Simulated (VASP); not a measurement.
# CrN2 in VASP: a series of runs

Runs on CrN2. Level: PBEsol. Tasks: single point, relaxation of cell and atoms.

Everything below comes from runs of VASP 6.6.1. Logs are shortened: lines on timing, memory, paths and dates and some standing lists are left out, and cuts for length are marked.

**1. The cell of the first run**

The typed cell holds 6 atoms: a = 3.902 Å, b = 4.810 Å, c = 2.784 Å, α = 90.00°, β = 90.00°, γ = 90.00°.

**2. Single point, PBEsol, collinear spin, ferromagnetic start (atoms moved at random)**

Input file INCAR:

```
SYSTEM = CrN2
  ALGO = Normal
  EDIFF = 1E-6
  ENCUT = 520
  GGA = PS
  ISIF = 2
  ISMEAR = -1
  ISPIN = 2
  LASPH = .TRUE.
  LCHARG = .FALSE.
  LMAXMIX = 4
  LORBIT = 11
  LREAL = .FALSE.
  LUSENCCL = .FALSE.
  LWAVE = .FALSE.
  MAGMOM = 3 3 0 0 0 0
  NBANDS = 35
  NELM = 150
  PREC = Accurate
  SIGMA = 0.05
```

Input file KPOINTS:

```
k-points
0
G
  7 6 10
  0 0 0
```

Input file POSCAR:

```
CrN2
1.0
    3.9017860000      0.0000000000      0.0000000000
    0.0000000000      4.8095120000      0.0000000000
    0.0000000000      0.0000000000      2.7841700000
Cr N
2 4
Direct
   -0.0035960000      0.0086070000      0.0156060000
    0.4969750000      0.5086110000      0.4907700000
    0.8613350000      0.5905820000     -0.0056250000
    0.1260710000      0.4144760000     -0.0079130000
    0.3610540000      0.9124440000      0.4867560000
    0.6413560000      0.0859200000      0.4839660000
```

Potentials or basis: VASP PAW PBE potentials, release 64 (Cr_pv, N).

Launch:

```bash
$ cat potpaw_PBE.64/Cr_pv/POTCAR potpaw_PBE.64/N/POTCAR > POTCAR
$ mpirun -np 1 vasp_std > vasp.out
```

OUTCAR:

```text
SYSTEM = CrN2
   EDIFF = 1E-6
   ENCUT = 520
   GGA = PS
   ISIF = 2
   ISMEAR = -1
   ISPIN = 2
   LASPH = .TRUE.
   LORBIT = 11
   LREAL = .FALSE.
   NELM = 150
   PREC = Accurate

 ion  position               nearest neighbor table
   1  0.996  0.009  0.016-   6 1.94   5 1.99   4 2.02   6 2.06   3 2.08   5 2.10
   2  0.497  0.509  0.491-   5 2.01   3 2.02   3 2.04   4 2.06   4 2.06   6 2.11
   3  0.861  0.591  0.994-   4 1.34   2 2.02   2 2.04   1 2.08
   4  0.126  0.414  0.992-   3 1.34   1 2.02   2 2.06   2 2.06
   5  0.361  0.912  0.487-   6 1.38   1 1.99   2 2.01   1 2.10
   6  0.641  0.086  0.484-   5 1.38   1 1.94   1 2.06   2 2.11

  LATTYP: Found a simple orthorhombic cell.
 ALAT       =     2.7841700000
 B/A-ratio  =     1.4014180169
 C/A-ratio  =     1.7274491141

  Lattice vectors:

 A1 = (   0.0000000000,   0.0000000000,   2.7841700000)
 A2 = (   3.9017860000,   0.0000000000,   0.0000000000)
 A3 = (   0.0000000000,   4.8095120000,   0.0000000000)

Analysis of symmetry for initial positions (statically):
=====================================================================
 Subroutine PRICEL returns:
 Original cell was already a primitive cell.

 Routine SETGRP: Setting up the symmetry group for a
 simple orthorhombic supercell.

 Subroutine GETGRP returns: Found  1 space group operations
 (whereof  1 operations were pure point group operations)
 out of a pool of  8 trial point group operations.

The static configuration has the point symmetry C_1 .

Analysis of symmetry for dynamics (positions and initial velocities):
=====================================================================
 Subroutine PRICEL returns:
 Original cell was already a primitive cell.

 Routine SETGRP: Setting up the symmetry group for a
 simple orthorhombic supercell.

 Subroutine GETGRP returns: Found  1 space group operations
 (whereof  1 operations were pure point group operations)
 out of a pool of  8 trial point group operations.

The dynamic configuration has the point symmetry C_1 .

Analysis of structural, dynamic, and magnetic symmetry:
=====================================================================
 Subroutine PRICEL returns:
 Original cell was already a primitive cell.

 Routine SETGRP: Setting up the symmetry group for a
 simple orthorhombic supercell.

 Subroutine GETGRP returns: Found  1 space group operations
 (whereof  1 operations were pure point group operations)
 out of a pool of  8 trial point group operations.

The overall configuration has the point symmetry C_1 .

 Subroutine INISYM returns: Found  1 space group operations
 (whereof  1 operations are pure point group operations),
 and found     1 'primitive' translations

----------------------------------------------------------------------------------------

                                     Primitive cell

  volume of cell :      52.2469

  direct lattice vectors                    reciprocal lattice vectors
     3.901786000  0.000000000  0.000000000     0.256292887  0.000000000  0.000000000
     0.000000000  4.809512000  0.000000000     0.000000000  0.207921303  0.000000000
     0.000000000  0.000000000  2.784170000     0.000000000  0.000000000  0.359173470

  length of vectors
     3.901786000  4.809512000  2.784170000     0.256292887  0.207921303  0.359173470

  position of ions in fractional coordinates (direct lattice)
     0.996404000  0.008607000  0.015606000
     0.496975000  0.508611000  0.490770000
     0.861335000  0.590582000  0.994375000
     0.126071000  0.414476000  0.992087000
     0.361054000  0.912444000  0.486756000
     0.641356000  0.085920000  0.483966000

  ion indices of the primitive-cell ions
   primitive index   ion index
                 1           1
                 2           2
                 3           3
                 4           4
                 5           5
                 6           6

----------------------------------------------------------------------------------------

 KPOINTS: k-points

Automatic generation of k-mesh.
 Grid dimensions read from file:
[... 27 lines left out ...]
  0.142857  0.166667  0.000000      2.000000
[... 16 lines left out ...]
  0.000000  0.000000  0.100000      2.000000
  0.142857  0.000000  0.100000      2.000000
 [... further k-points ...]
   k-points           NKPTS =    212   k-points in BZ     NKDIM =    212   number of bands    NBANDS=     35
   number of dos      NEDOS =    301   number of ions     NIONS =      6
   total plane-waves  NPLWV =  25920
   dimension x,y,z NGX =    30 NGY =   36 NGZ =   24
   dimension x,y,z NGXF=    60 NGYF=   72 NGZF=   48
   ions per type =               2   4
   NGX,Y,Z   is equivalent  to a cutoff of  12.78, 12.44, 14.33 a.u.
   NGXF,Y,Z  is equivalent  to a cutoff of  25.56, 24.89, 28.66 a.u.
 SYSTEM =  CrN2
   PREC   = accura    normal or accurate (medium, high low for compatibility)
   ISTART =      0    job   : 0-new  1-cont  2-samecut
   ICHARG =      2    charge: 1-file 2-atom 10-const
   ISPIN  =      2    spin polarized calculation?
   LNONCOLLINEAR =      F non collinear calculations
   LSORBIT =      F    spin-orbit coupling
   LASPH  =      T    aspherical Exc in radial PAW
   ENCUT  =  520.0 eV  38.22 Ry    6.18 a.u.   7.25  8.94  5.18*2*pi/ulx,y,z
   NELM   =    150;   NELMIN=  2; NELMDL= -5     # of ELM steps
   EDIFF  = 0.1E-05   stopping-criterion for ELM
   LREAL  =      F    real-space projection
   EDIFFG = 0.1E-04   stopping-criterion for IOM
   NSW    =      0    number of steps for IOM
   IBRION =     -1    ionic relax: 0-MD 1-quasi-New 2-CG
   NFREE  =      0    steps in history (QN), initial steepest desc. (CG)
   ISIF   =      2    stress and relaxation
   ISYM   =      2    0-nonsym 1-usesym 2-fastsym
   POTIM  = 0.5000    time-step for ionic-motion
   TEBEG  =    0.0;   TEEND  =   0.0 temperature during run
   PSTRESS=    0.0 pullay stress
   NELECT =      44.0000    total number of electrons
   NUPDOWN=      -1.0000    fix difference up-down
   EMIN   =  10.00;   EMAX   =-10.00  energy-range for DOS
   EFERMI =   0.00;   METHOD = LEGACY
   ISMEAR =    -1;   SIGMA  =   0.05  broadening in eV -4-tet -1-fermi 0-gaus
   EFERMI_NEDOS =   21; number of points for ismear=-14 and -15
   IALGO  =     38    algorithm
   IMIX   =      4    mixing-type and parameters
     AMIX     =   0.40;   BMIX     =  1.00
     AMIX_MAG =   1.60;   BMIX_MAG =  1.00
  volume/ion in A,a.u.               =       8.71        58.76
  Fermi-wavevector in a.u.,A,eV,Ry     =   1.545986  2.921491 32.518928  2.390074
  Thomas-Fermi vector in A             =   2.651287
   LORBIT       =     11    0 simple, 1 ext, 2 COOP (PROOUT), +10 PAW based schemes
   GGA     = PS    functional components
   LHFCALC =     F    Hartree Fock is set to
   AEXX    =    0.0000 exact exchange contribution
   IVDW    =     0    specifies the selected vdW correction
   LEPSILON=     F    determine dielectric tensor
   LRPA    =     F    only Hartree local field effects (RPA)
 spin polarized calculation
  energy-cutoff  :      520.00
  volume of cell :       52.25
 maximum number of plane-waves:      1432
 NGX is ok and might be reduce to    30
   NGX = 15   NGY = 17   NGZ = 11

 number of electron      44.0000000 magnetization       4.1921114

 Free energy of the ion-electron system (eV)
  ---------------------------------------------------
  ext. energy  EPLUGINS =         0.00000000
  ---------------------------------------------------
  free energy    TOTEN  =       -55.90721531 eV

  energy without entropy =      -55.89869185  energy(sigma->0) =      -55.90295358

 E-fermi :   8.0505     XC(G=0): -12.8907

 val. band max:        8.0500331457   @ k =  -0.1429  -0.3333   0.1000
 cond. band min:       8.0554341725   @ k =   0.4286   0.5000   0.1000
 fundamental gap:      0.0054010269
 Fermi energy:         8.0504727817

 spin component 1

 k-point     1 :       0.0000    0.0000    0.0000
  band No.  band energies     occupation
      1     -35.9943      1.00000
      2     -35.9498      1.00000
      3     -35.8975      1.00000
      4     -35.8748      1.00000
      5     -35.8533      1.00000
      6     -35.8393      1.00000
[... 877 lines left out ...]
     33      15.9037      0.00000
     34      16.5721      0.00000

 [... further k-points ...]

 spin component 2

 k-point     1 :       0.0000    0.0000    0.0000
  band No.  band energies     occupation
      1     -33.9298      1.00000
      2     -33.8415      1.00000
      3     -33.8129      1.00000
      4     -33.7232      1.00000
      5     -33.4854      1.00000
      6     -33.4076      1.00000
[... 877 lines left out ...]
     33      16.8433      0.00000
     34      16.9902      0.00000

 [... further k-points ...]

 [bands above 34 left out]

------------------------ aborting loop because EDIFF is reached ----------------------------------------

  FORCE on cell =-STRESS in cart. coord.  units (eV):
  Direction    XX          YY          ZZ          XY          YZ          ZX
  --------------------------------------------------------------------------------------
  -------------------------------------------------------------------------------------
  Total       -3.2926030     -3.2425986     -2.6380435     -0.6597364      0.0251970     -0.2176858
  in kB     -100.9693924    -99.4359805    -80.8969830    -20.2311613      0.7726777     -6.6754490
  external PRESSURE =     -93.7674519 kB  Pullay stress =       0.0000000 kB

 VOLUME and BASIS-vectors are now :
 -----------------------------------------------------------------------------
  energy-cutoff  :      520.00
  volume of cell :       52.25
      direct lattice vectors                 reciprocal lattice vectors
     3.901786000  0.000000000  0.000000000     0.256292887  0.000000000  0.000000000
     0.000000000  4.809512000  0.000000000     0.000000000  0.207921303  0.000000000
     0.000000000  0.000000000  2.784170000     0.000000000  0.000000000  0.359173470

 POSITION                                       TOTAL-FORCE (eV/Angst)
 -----------------------------------------------------------------------------------
      3.88776      0.04140      0.04345         0.313441     -0.353638     -0.376649
      1.93909      2.44617      1.36639        -0.142460     -0.384409      0.098402
      3.36074      2.84041      2.76851        -0.295745      0.341424     -0.001951
      0.49190      1.99343      2.76214         0.557161     -0.092281      0.053354
      1.40876      4.38841      1.35521         0.493206      0.334189      0.030614
      2.50243      0.41323      1.34744        -0.925603      0.154715      0.196229
 -----------------------------------------------------------------------------------
    total drift:                                0.000248     -0.000329      0.000479

  FREE ENERGIE OF THE ION-ELECTRON SYSTEM (eV)
  ---------------------------------------------------
  free  energy   TOTEN  =       -55.9072153096 eV

  energy  without entropy=      -55.8986918544  energy(sigma->0) =      -55.90295358

 total charge

# of ion       s       p       d       tot
------------------------------------------
    1        0.341   6.405   4.163  10.909
    2        0.329   6.380   4.143  10.852
    3        1.246   2.512   0.000   3.758
    4        1.246   2.510   0.000   3.756
    5        1.245   2.485   0.000   3.730
    6        1.245   2.489   0.000   3.734
--------------------------------------------------
tot          5.653  22.781   8.307  36.740

 magnetization (x)

# of ion       s       p       d       tot
------------------------------------------
    1        0.011   0.020   2.091   2.121
    2        0.011   0.021   2.192   2.223
    3       -0.003  -0.082   0.000  -0.086
    4       -0.004  -0.088   0.000  -0.092
    5       -0.004  -0.086   0.000  -0.090
    6       -0.003  -0.076   0.000  -0.079
--------------------------------------------------
tot          0.008  -0.292   4.283   3.998
```

Run time: 39 min. Hardware: 1 × NVIDIA H100 80GB with 1 thread of Intel Xeon Platinum 8481C at 2.70GHz (Sapphire Rapids), shared host; peak memory 1.6 GiB.

Results:

- Free energy: -55.9072 eV
- Pressure: -9.4 GPa
- Largest force: 0.959 eV/Å
- Net moment: 4.19 μB per cell
- Site moments: Cr +2.12, +2.22; N -0.09, -0.08 (each value once) μB
- Valence electrons inside the program's atomic spheres: Cr 10.91, 10.85; N 3.76, 3.73 (each value once)

Forces on the atoms (eV/Å):
```
Cr   0.313 -0.354 -0.377
Cr  -0.142 -0.384  0.098
N   -0.296  0.341 -0.002
N    0.557 -0.092  0.053
N    0.493  0.334  0.031
N   -0.926  0.155  0.196
```

Levels at points of the mesh, in eV from the Fermi level:
Spin up:
| k point | band 22 | band 23 | band 24 | band 25 | band 26 | band 27 |
| --- | --- | --- | --- | --- | --- | --- |
| (0.00, 0.00, 0.00) | -1.05 | -0.73 | -0.69 | -0.54 | -0.43 | 3.07 |
| (0.00, 0.50, 0.00) | -1.04 | -0.29 | -0.24 | 0.28 | 0.37 | 2.77 |
| (0.00, 0.00, 0.50) | -1.05 | 0.33 | 0.47 | 0.68 | 0.73 | 2.59 |
| (0.00, 0.50, 0.50) | -0.95 | -0.06 | 0.03 | 0.69 | 0.72 | 2.12 |
Spin down:
| k point | band 17 | band 18 | band 19 | band 20 | band 21 | band 22 | band 23 | band 24 |
| --- | --- | --- | --- | --- | --- | --- | --- | --- |
| (0.00, 0.00, 0.00) | -3.29 | -3.11 | -1.75 | -1.53 | 0.51 | 0.56 | 1.16 | 1.61 |
| (0.00, 0.50, 0.00) | -2.29 | -2.26 | -1.60 | -1.39 | 0.90 | 0.92 | 1.81 | 1.90 |
| (0.00, 0.00, 0.50) | -1.98 | -1.78 | -1.39 | -1.32 | 1.37 | 1.51 | 1.63 | 1.67 |
| (0.00, 0.50, 0.50) | -1.16 | -1.10 | -0.17 | -0.07 | 0.92 | 1.00 | 1.38 | 1.42 |

Caveat: the cell differs from its parent crystal (atoms moved at random); the cell stands under tension; the PAW data sets were made with another functional, which shifts forces and pressure a little; the run started ferromagnetic, and an antiferromagnetic order may lie lower in energy.

**3. Single point, PBEsol, collinear spin, ferromagnetic start**

This run uses another cell than the first one, of 9.06 Å³/atom.

Input file INCAR:

```
PREC     = Accurate       # precision mode
ENCUT    = 520            # plane-wave cutoff, eV
EDIFF    = 1E-7           # SCF threshold, eV
ISMEAR   = -1             # smearing method
SIGMA    = 0.05           # smearing width, eV
LREAL    = F              # projectors in reciprocal space
LASPH    = T              # aspherical terms in the spheres
NELM     = 150            # most SCF steps
ALGO     = Normal         # electronic algorithm
ISIF     = 2              # what is computed and relaxed
LWAVE    = F              # write WAVECAR
LCHARG   = F              # write CHGCAR
ISPIN    = 2              # spin polarisation
MAGMOM   = 3 3 0 0 0 0    # initial moments
LORBIT   = 11             # projections on sites
LMAXMIX  = 4              # l up to which the mixer works
GGA      = PS             # functional
NBANDS   = 35             # bands
```

Input file KPOINTS:

```
regular mesh
0
Gamma
  7 6 10
```

Input file POSCAR:

```
CrN2
1.0
    3.9531311776      0.0000000000      0.0000000000
    0.0000000000      4.8728023106      0.0000000000
    0.0000000000      0.0000000000      2.8208080173
Cr N
2 4
Direct
    0.0000000000      0.0000000000      0.0000000000
    0.5000000000      0.5000000000      0.5000000000
    0.8661700000      0.5887750000      0.0000000000
    0.1338300000      0.4112250000      0.0000000000
    0.3661700000      0.9112250000      0.5000000000
    0.6338300000      0.0887750000      0.5000000000
```

Potentials or basis: VASP PAW PBE potentials, release 64 (Cr_pv, N).

Launch:

```bash
$ cat potpaw_PBE.64/Cr_pv/POTCAR potpaw_PBE.64/N/POTCAR > POTCAR
$ mpirun -np 1 vasp_std > vasp.out
```

It took 6.8 min on 1 thread of AMD EPYC 7R43 (Zen 3), shared host; peak memory 0.33 GiB.

It converged, with:

```
Free energy                                           : -55.7760 eV
Pressure                                              : -18.5 GPa
Largest force                                         : 0.352 eV/Å
Net moment                                            : 4.28 μB per cell
Site moments                                          : Cr +2.25; N -0.10 μB
Valence electrons inside the program's atomic spheres : Cr 10.78; N 3.71
```

Forces on the atoms (eV/Å):
```
Cr   0.000  0.000  0.000
Cr   0.000  0.000  0.000
N    0.208 -0.284  0.000
N   -0.208  0.284  0.000
N    0.208  0.284  0.000
N   -0.208 -0.284  0.000
```

Stress tensor (GPa, compression positive):
```
-21.47   0.00   0.00
  0.00 -19.04   0.00
  0.00   0.00 -14.95
```

Levels at points of the mesh, in eV from the Fermi level:
Spin up:
```csv
k point,band 22,band 23,band 24,band 25,band 26,band 27
"(0.00, 0.00, 0.00)",-1.11,-0.79,-0.79,-0.60,-0.50,2.82
"(0.00, 0.50, 0.00)",-1.10,-0.32,-0.32,0.15,0.15,2.63
"(0.00, 0.00, 0.50)",-1.08,0.40,0.40,0.55,0.55,2.41
"(0.00, 0.50, 0.50)",-1.01,-0.05,-0.05,0.56,0.56,1.93
```
Spin down:
```tsv
k point	band 16	band 17	band 18	band 19	band 20	band 21	band 22	band 23	band 24	band 25
(0.00, 0.00, 0.00)	-3.62	-3.15	-3.07	-1.52	-1.47	0.53	0.58	1.20	1.63	2.17
(0.00, 0.50, 0.00)	-3.69	-2.19	-2.19	-1.35	-1.35	0.96	0.96	1.80	1.80	2.26
(0.00, 0.00, 0.50)	-5.51	-1.78	-1.78	-1.33	-1.33	1.51	1.51	1.66	1.66	2.57
(0.00, 0.50, 0.50)	-5.78	-1.06	-1.06	-0.09	-0.09	0.98	0.98	1.44	1.44	2.52
```

Caveat: the stress differs along the axes, from -21 to -15 GPa; the PAW data sets were made with another functional, which shifts forces and pressure a little; the run started ferromagnetic, and an antiferromagnetic order may lie lower in energy. With open d or f shells a metallic result of PBEsol can be an artefact of self-interaction; +U or a hybrid may open a gap.

(Continued in part 2 of 2.)
